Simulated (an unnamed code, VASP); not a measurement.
**One calculation of CrCoPt2, two programs**

```
Cr Co Pt
1.0
     3.63175    0.00000    0.00000
     0.00000    3.63175    0.00000
     0.00000    0.00000    3.56233
Cr Co Pt
1 1 2
Cartesian
  0.0000 0.0000 0.0000
  1.8159 1.8159 0.0000
  0.0000 1.8159 1.7812
  1.8159 0.0000 1.7812
```

Change from the starting cell: volume scaled by 0.86, PAW files.

Alike in both runs: task single point; functional LDA; k mesh 8 × 8 × 8; occupations fermi-dirac, width 0.05 eV; collinear spin.

|  | VASP | unnamed code |
| --- | --- | --- |
| version | VASP 6.6.1 | unnamed code |
| potentials or method | VASP PAW LDA potentials, release 64 (Cr_pv, Co, Pt) | PAW with the unnamed code's default frozen-core files, scalar-relativistic |
| plane-wave cutoff (eV) | 520 | 420 |
| valence electrons in the cell | 41 | 67 |

```csv
,VASP,unnamed code,unnamed code less VASP
pressure (GPa),28.7,28.9,+0.19
"traceless stress, the component that is largest in VASP (GPa)",-2.02,-2.02,0.000
net moment per atom (μB),0.37,0.35,-0.023
size of the moment on the site where the two differ most (μB),0.40,0.56,+0.162
```

LDA's correlation is that of Perdew and Zunger in VASP and of Perdew and Wang (1992) in the unnamed code. Site moments also hang on the region over which each program counts them. Both programs put the cell under a high pressure, so it lies far from rest at this level. VASP's potentials hold 41 valence electrons a cell and the unnamed code's 67, so a difference there can come from the potentials and not from the codes. The unnamed code's warnings: seeded moment not kept.

Neither program's run includes spin-orbit coupling.

Cost of the runs:

- unnamed code: 19 s of wall time on 2 threads of an Arm Neoverse V2, started by `dft run input.yaml --threads 2 --pin off --max-ram 6144MiB --backend cpu --events-out ev --progress --plain --runs-dir out`.

Each run was timed once on a host shared with other jobs, which can slow it. A run may also have computed things that aren't shown. The unnamed code was a development build. These times show the scale of the cost.
